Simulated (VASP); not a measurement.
Set up this calculation in VASP 6.6.1, as the native input.

```yaml
Task: single point
Functional: PBE
Potentials_or_basis: VASP PAW PBE potentials, release 64 (Pb_d, O, S)
Cutoff: 520 eV
k_mesh: 12 × 12 × 1
Occupations: fermi-dirac, width 0.02 eV
Spin: no spin polarisation
Dipole_correction: yes
Further_INCAR_settings: ALGO = Normal; EDIFF = 1e-06; NBANDS = 20
```

The structure of PbSO lies in POSCAR:

```
PbSO
1.0
    3.5190072206      0.0000000000      0.0000000000
   -1.7595036103      3.0475496491      0.0000000000
    0.0000000000      0.0000000000     29.7806836792
Pb O S
1 1 1
Direct
    0.3333333333      0.6666666667      0.3100327428
    0.6666666667      0.3333333333      0.3476625932
    0.6666666667      0.3333333333      0.2489326075
```

These files were run (other wordings do the same):

INCAR

```
SYSTEM = PbSO
ALGO = Normal
DIPOL = 0.5 0.5 0.302
EDIFF = 1E-6
ENCUT = 520
GGA = PE
IDIPOL = 3
ISIF = 2
ISMEAR = -1
LASPH = .True.
LCHARG = .True.
LDIPOL = .True.
LELF = .True.
LREAL = .False.
LVACPOTAV = .True.
LVHAR = .True.
LWAVE = .False.
NBANDS = 20
NELM = 100
PREC = Accurate
SIGMA = 0.02
```

KPOINTS

```
k-points
0
Gamma
  12 12 1
  0 0 0
```

Potentials or basis: VASP PAW PBE potentials, release 64 (Pb_d, O, S).

Launch:

```bash
$ cat potpaw_PBE.64/Pb_d/POTCAR potpaw_PBE.64/O/POTCAR potpaw_PBE.64/S/POTCAR > POTCAR
$ mpirun -np 1 vasp_std > vasp.out
```

It gave:

* Largest force: 0.024 eV/Å
* Band gap on the k mesh: zero (band 13 reaches -4.34 eV, above the bottom of band 14 at -4.41 eV)

Caveat: spin-orbit coupling is left out, which moves the levels of the heavy elements.

Wall time 3 min on 1 thread of Intel(R) Xeon(R) Platinum 8259CL CPU @ 2.50GHz (Skylake/Cascade Lake), on a shared host, peak memory 0.49 GiB.
